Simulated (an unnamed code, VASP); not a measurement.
**Pt in VASP and in the unnamed code**

```
CELL_PARAMETERS angstrom
2.77469 0.00000 0.00000
1.38734 2.40295 0.00000
0.00000 0.00000 33.12418
ATOMIC_POSITIONS crystal
Pt 0.00000 0.00000 0.21910
Pt 0.33333 0.33333 0.28994
Pt 0.66667 0.66667 0.35992
Pt 0.00000 0.00000 0.42984
Pt 0.33333 0.33333 0.50000
Pt 0.66667 0.66667 0.57016
Pt 0.00000 0.00000 0.64008
Pt 0.33333 0.33333 0.71006
Pt 0.66667 0.66667 0.78090
```

Alike in both runs: functional PBE; k mesh 16 × 16 × 1; occupations gaussian, width 0.1 eV; no spin polarisation.

The unnamed code relaxed the structure, and its values are those at the end. VASP's run is a single point on that final structure, the one shown.

|  | VASP | unnamed code |
| --- | --- | --- |
| version | VASP 6.6.1 | unnamed code |
| potentials or method | VASP PAW PBE potentials, release 64 (Pt) | scalar-relativistic, plane waves, PAW |
| plane-wave cutoff (eV) | 520 | 420 |
| valence electrons in the cell | 90 | 162 |

The unnamed code gave:

* gap on the k mesh at the Fermi level (eV): none
* rms of the force components (eV/Å): 0.003

Task: Estimate VASP's values.

Result: gap on the k mesh at the Fermi level (eV): none; rms of the force components (eV/Å): 0.007.

A gap of «none» marks a metal or a gap that the smearing closes. VASP's potentials hold 90 valence electrons a cell and the unnamed code's 162, so a difference there can come from the potentials and not from the codes. The unnamed code's warnings: xc potential rough in thin density.

Neither program's run includes spin-orbit coupling.

Run times:

|  | VASP | unnamed code |
| --- | --- | --- |
| wall time | not given | 66 s |
| run on | 1 core | 8 threads |
| processor | Intel Xeon Platinum 8259CL (Skylake/Cascade Lake) | Arm Neoverse N1 |
| launch command | `mpirun -np 1 vasp_std > vasp.out` | `dft run input.yaml --threads 8 --pin off --max-ram 24576MiB --backend cpu --events-out ev --progress --plain --runs-dir out` |

Each time is that of a single run on a shared host, so it is rough. The unnamed code's time covers its whole relaxation, of 4 steps. The unnamed code was a development build.
